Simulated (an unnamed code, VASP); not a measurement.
# GaH2 in VASP and in the unnamed code

```
CELL_PARAMETERS angstrom
0.00000 1.90204 1.90204
1.90204 0.00000 1.90204
1.90204 1.90204 0.00000
ATOMIC_POSITIONS crystal
Ga 0.00000 0.00000 0.00000
H 0.25000 0.25000 0.25000
H 0.75000 0.75000 0.75000
```

Alike in both runs: task relaxation of cell and atoms; functional PBEsol; k mesh 8 × 8 × 8; occupations gaussian, width 0.1 eV; no spin polarisation.

|  | VASP | unnamed code |
| --- | --- | --- |
| version | VASP 6.6.1 | unnamed code |
| potentials or method | VASP PAW PBE potentials, release 64 (Ga_d, H_h), cutoff 1230 eV | scalar-relativistic, plane waves, PAW |
| valence electrons in the cell | 15 | 15 |

The unnamed code gave:

| Property | Result |
| --- | --- |
| gap on the k mesh at the Fermi level, each at its own relaxed structure (eV) | none |
| relaxed volume (Å³/atom) | 8.91 |
| relaxed length of the cell vector where the two differ most in proportion (Å) | 3.356 |

Estimate VASP's values.

gap on the k mesh at the Fermi level, each at its own relaxed structure (eV): none; relaxed volume (Å³/atom): 8.80; relaxed length of the cell vector where the two differ most in proportion (Å): 3.343.

VASP's potentials were made for PBE, not for PBEsol. A gap of «none» marks a metal or a gap that the smearing closes.

Noted on VASP's run: the volume moved by over 15 %.

Cost of the runs:

- unnamed code: 7.9 s of wall time on 1 thread of an Arm Neoverse V1, started by `dft run input.yaml --threads 1 --pin off --max-ram 2560MiB --backend cpu --events-out ev --progress --plain --runs-dir out`.

Each time is that of a single run on a host shared with other jobs, which can slow it. The unnamed code's time covers its whole relaxation, of 10 steps. The unnamed code was a development build. These times show the scale of the cost.
